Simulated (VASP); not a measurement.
# Rb3Ba (Fm-3m) in VASP: relaxation of volume and atoms at fixed shape with LDA

Aim: the relaxation of volume and atoms at fixed shape of Rb3Ba with LDA.

Everything below comes from runs of VASP 6.6.1. Logs are shortened: lines on timing, memory, paths and dates and some standing lists are left out, and cuts for length are marked.

### 1 The cell of the first run

The structure is cubic, space group Fm-3m (No. 225). The conventional cell has a = 11.029 Å, b = 11.029 Å, c = 11.029 Å, α = 90.00°, β = 90.00°, γ = 90.00°.

### 2 Relaxation of volume and atoms at fixed shape, LDA

File INCAR:

```
ALGO = Normal
EDIFF = 1E-7
EDIFFG = -0.02
ENCUT = 500
GGA_COMPAT = False
IBRION = 2
ISIF = 8
ISMEAR = -1
LASPH = True
LCHARG = False
LREAL = False
LWAVE = False
NELM = 120
NELMIN = 4
NSW = 60
PREC = Accurate
SIGMA = 0.05
```

File KPOINTS:

```
k-points
0
Gamma
  4 4 4
```

File POSCAR:

```
Rb3Ba
1.0
    0.0000000000      5.5144300000      5.5144300000
    5.5144300000      0.0000000000      5.5144300000
    5.5144300000      5.5144300000      0.0000000000
Rb Ba
3 1
Direct
    0.2500000000      0.2500000000      0.2500000000
    0.7500000000      0.7500000000      0.7500000000
    0.5000000000      0.5000000000      0.5000000000
    0.0000000000      0.0000000000      0.0000000000
```

Potentials or basis: VASP PAW LDA potentials, release 64 (Rb_sv, Ba_sv).

Launch:

```
$ cat potpaw_LDA.64/Rb_sv/POTCAR potpaw_LDA.64/Ba_sv/POTCAR > POTCAR
$ mpirun -np 1 vasp_std > vasp.out
```

OUTCAR:

```text
EDIFF = 1E-7
   EDIFFG = -0.02
   ENCUT = 500
   IBRION = 2
   ISIF = 8
   ISMEAR = -1
   LASPH = True
   LREAL = False
   NELM = 120
   NELMIN = 4
   NSW = 60
   PREC = Accurate

 ion  position               nearest neighbor table
   1  0.250  0.250  0.250-   4 4.78   4 4.78   4 4.78   3 4.78   4 4.78   3 4.78   3 4.78   3 4.78
                             2 5.51   2 5.51   2 5.51   2 5.51   2 5.51   2 5.51
   2  0.750  0.750  0.750-   3 4.78   3 4.78   3 4.78   3 4.78   4 4.78   4 4.78   4 4.78   4 4.78
                             1 5.51   1 5.51   1 5.51   1 5.51   1 5.51   1 5.51
   3  0.500  0.500  0.500-   1 4.78   1 4.78   1 4.78   1 4.78   2 4.78   2 4.78   2 4.78   2 4.78

   4  0.000  0.000  0.000-   2 4.78   2 4.78   2 4.78   1 4.78   2 4.78   1 4.78   1 4.78   1 4.78

  LATTYP: Found a face centered cubic cell.
 ALAT       =    11.0288600000

  Lattice vectors:

 A1 = (   0.0000000000,   5.5144300000,   5.5144300000)
 A2 = (   5.5144300000,   0.0000000000,   5.5144300000)
 A3 = (   5.5144300000,   5.5144300000,   0.0000000000)

Analysis of symmetry for initial positions (statically):
=====================================================================
 Subroutine PRICEL returns:
 Original cell was already a primitive cell.

 Routine SETGRP: Setting up the symmetry group for a
 face centered cubic supercell.

 Subroutine GETGRP returns: Found 48 space group operations
 (whereof 48 operations were pure point group operations)
 out of a pool of 48 trial point group operations.

The static configuration has the point symmetry O_h .

Analysis of symmetry for dynamics (positions and initial velocities):
=====================================================================
 Subroutine PRICEL returns:
 Original cell was already a primitive cell.

 Routine SETGRP: Setting up the symmetry group for a
 face centered cubic supercell.

 Subroutine GETGRP returns: Found 48 space group operations
 (whereof 48 operations were pure point group operations)
 out of a pool of 48 trial point group operations.

The dynamic configuration has the point symmetry O_h .

 Subroutine INISYM returns: Found 48 space group operations
 (whereof 48 operations are pure point group operations),
 and found     1 'primitive' translations

----------------------------------------------------------------------------------------

                                     Primitive cell

  volume of cell :     335.3759

  direct lattice vectors                    reciprocal lattice vectors
[... 65 lines left out ...]
   PREC   = accura    normal or accurate (medium, high low for compatibility)
   ISTART =      0    job   : 0-new  1-cont  2-samecut
   ICHARG =      2    charge: 1-file 2-atom 10-const
   ISPIN  =      1    spin polarized calculation?
   LNONCOLLINEAR =      F non collinear calculations
   LSORBIT =      F    spin-orbit coupling
   LASPH  =      T    aspherical Exc in radial PAW
   ENCUT  =  500.0 eV  36.75 Ry    6.06 a.u.  14.22 14.22 14.22*2*pi/ulx,y,z
   NELM   =    120;   NELMIN=  4; NELMDL= -5     # of ELM steps
   EDIFF  = 0.1E-06   stopping-criterion for ELM
   LREAL  =      F    real-space projection
   EDIFFG = -.2E-01   stopping-criterion for IOM
   NSW    =     60    number of steps for IOM
   IBRION =      2    ionic relax: 0-MD 1-quasi-New 2-CG
   NFREE  =      1    steps in history (QN), initial steepest desc. (CG)
   ISIF   =      8    stress and relaxation
   ISYM   =      2    0-nonsym 1-usesym 2-fastsym
   POTIM  = 0.5000    time-step for ionic-motion
   TEBEG  =    0.0;   TEEND  =   0.0 temperature during run
   PSTRESS=    0.0 pullay stress
   NELECT =      37.0000    total number of electrons
   NUPDOWN=      -1.0000    fix difference up-down
   EMIN   =  10.00;   EMAX   =-10.00  energy-range for DOS
   EFERMI =   0.00;   METHOD = LEGACY
   ISMEAR =    -1;   SIGMA  =   0.05  broadening in eV -4-tet -1-fermi 0-gaus
   EFERMI_NEDOS =   21; number of points for ismear=-14 and -15
   IALGO  =     38    algorithm
   IMIX   =      4    mixing-type and parameters
     AMIX     =   0.40;   BMIX     =  1.00
     AMIX_MAG =   1.60;   BMIX_MAG =  1.00
  volume/ion in A,a.u.               =      83.84       565.81
  Fermi-wavevector in a.u.,A,eV,Ry     =   0.785172  1.483760  8.387924  0.616495
  Thomas-Fermi vector in A             =   1.889454
   LORBIT       =      0    0 simple, 1 ext, 2 COOP (PROOUT), +10 PAW based schemes
   GGA     = CA    functional components
   LHFCALC =     F    Hartree Fock is set to
   AEXX    =    0.0000 exact exchange contribution
   IVDW    =     0    specifies the selected vdW correction
   LEPSILON=     F    determine dielectric tensor
   LRPA    =     F    only Hartree local field effects (RPA)
 conjugate gradient relaxation of ions
 non-spin polarized calculation
  energy-cutoff  :      500.00
  volume of cell :      335.38
 maximum number of plane-waves:      8609
 NGX is ok and might be reduce to    60

--------------------------------------- Ionic step        1  -------------------------------------------

 number of electron      37.0000000 magnetization

 Free energy of the ion-electron system (eV)
  ---------------------------------------------------
  ext. energy  EPLUGINS =         0.00000000
  ---------------------------------------------------
  free energy    TOTEN  =        -4.71900106 eV

  energy without entropy =       -4.66117554  energy(sigma->0) =       -4.69008830

------------------------ aborting loop because EDIFF is reached ----------------------------------------

  FORCE on cell =-STRESS in cart. coord.  units (eV):
  Direction    XX          YY          ZZ          XY          YZ          ZX
  --------------------------------------------------------------------------------------
  -------------------------------------------------------------------------------------
  Total       -1.1703982     -1.1703982     -1.1703982     -0.0000000     -0.0000000      0.0000000
  in kB       -5.5912941     -5.5912941     -5.5912941     -0.0000000     -0.0000000      0.0000000
  external PRESSURE =      -5.5912941 kB  Pullay stress =       0.0000000 kB
[... 101 lines left out ...]
--------------------------------------- Ionic step        4  -------------------------------------------

 number of electron      36.9999999 magnetization

 Free energy of the ion-electron system (eV)
  ---------------------------------------------------
  ext. energy  EPLUGINS =         0.00000000
  ---------------------------------------------------
  free energy    TOTEN  =        -4.81482044 eV

  energy without entropy =       -4.75429333  energy(sigma->0) =       -4.78455689

 E-fermi :   0.5021     XC(G=0):  -6.5746

 val. band max:        0.3547165852   @ k =  -0.2500   0.2500   0.0000
 cond. band min:       0.5056681996   @ k =   0.5000   0.2500   0.0000
 fundamental gap:      0.1509516143
 Fermi energy:         0.5020677661

 k-point     1 :       0.0000    0.0000    0.0000
  band No.  band energies     occupation
      1     -29.2804      2.00000
      2     -27.8701      2.00000
      3     -27.8451      2.00000
      4     -27.8443      2.00000
      5     -14.4367      2.00000
      6     -14.4367      2.00000
[... 220 lines left out ...]
  FREE ENERGIE OF THE ION-ELECTRON SYSTEM (eV)
  ---------------------------------------------------
  free  energy   TOTEN  =        -4.8148204436 eV

  energy  without entropy=       -4.7542933303  energy(sigma->0) =       -4.78455689

 reached required accuracy - stopping structural energy minimisation
```

It took 3.3 min on 1 thread of Intel Xeon 8481C, shared host; peak memory 0.4 GiB.

Results:

- Free energy: -4.8148 eV
- Relaxed volume: 71.37 Å³/atom
- Relaxed cell: a = 7.391 Å, b = 7.391 Å, c = 7.391 Å, α = 60.00°, β = 60.00°, γ = 60.00°
- Space group after relaxing (to 0.1 Å): Fm-3m (No. 225)
- Energy gained by relaxing: 24.0 meV/atom
- Ionic steps: 4
- Pressure after relaxing: 0.0 GPa
- Band gap on the k mesh: zero (an odd number of electrons rules out a gap without spin polarisation)

Step by step:
| step | energy change (eV) | largest force (eV/Å) | pressure (GPa) | volume (Å³) |
| --- | --- | --- | --- | --- |
| 1 | 0.0000 | 0.0000 | -0.56 | 335.38 |
| 2 | -0.0438 | 0.0000 | -0.44 | 321.37 |
| 3 | -0.0929 | 0.0000 | -0.12 | 294.13 |
| 4 | -0.0958 | 0.0000 | 0.01 | 285.48 |

Final structure:
```cif
data_structure
_symmetry_space_group_name_H-M 'P 1'
_symmetry_Int_Tables_number 1
_cell_length_a 7.3909
_cell_length_b 7.3909
_cell_length_c 7.3909
_cell_angle_alpha 60.000
_cell_angle_beta 60.000
_cell_angle_gamma 60.000
_cell_volume 285.48
loop_
_atom_site_label
_atom_site_type_symbol
_atom_site_fract_x
_atom_site_fract_y
_atom_site_fract_z
_atom_site_occupancy
Rb1 Rb 0.25000 0.25000 0.25000 1
Rb2 Rb 0.75000 0.75000 0.75000 1
Rb3 Rb 0.50000 0.50000 0.50000 1
Ba1 Ba 0.00000 0.00000 0.00000 1
```

Levels at points of the mesh, in eV from the Fermi level:
| k point | band 16 | band 17 | band 18 | band 19 | band 20 | band 21 |
| --- | --- | --- | --- | --- | --- | --- |
| (0.00, 0.00, 0.00) | -12.46 | -2.41 | 0.38 | 0.38 | 0.57 | 0.57 |
| (0.50, 0.00, 0.00) | -12.46 | -1.27 | -0.95 | 0.46 | 0.46 | 0.63 |
| (0.50, 0.50, 0.00) | -12.46 | -0.89 | -0.61 | -0.30 | -0.21 | 0.99 |

Caveat: spin-orbit coupling is left out, which moves the levels of the heavy elements.

The gap in the log of VASP goes by the Fermi energy; the results here count the filled bands.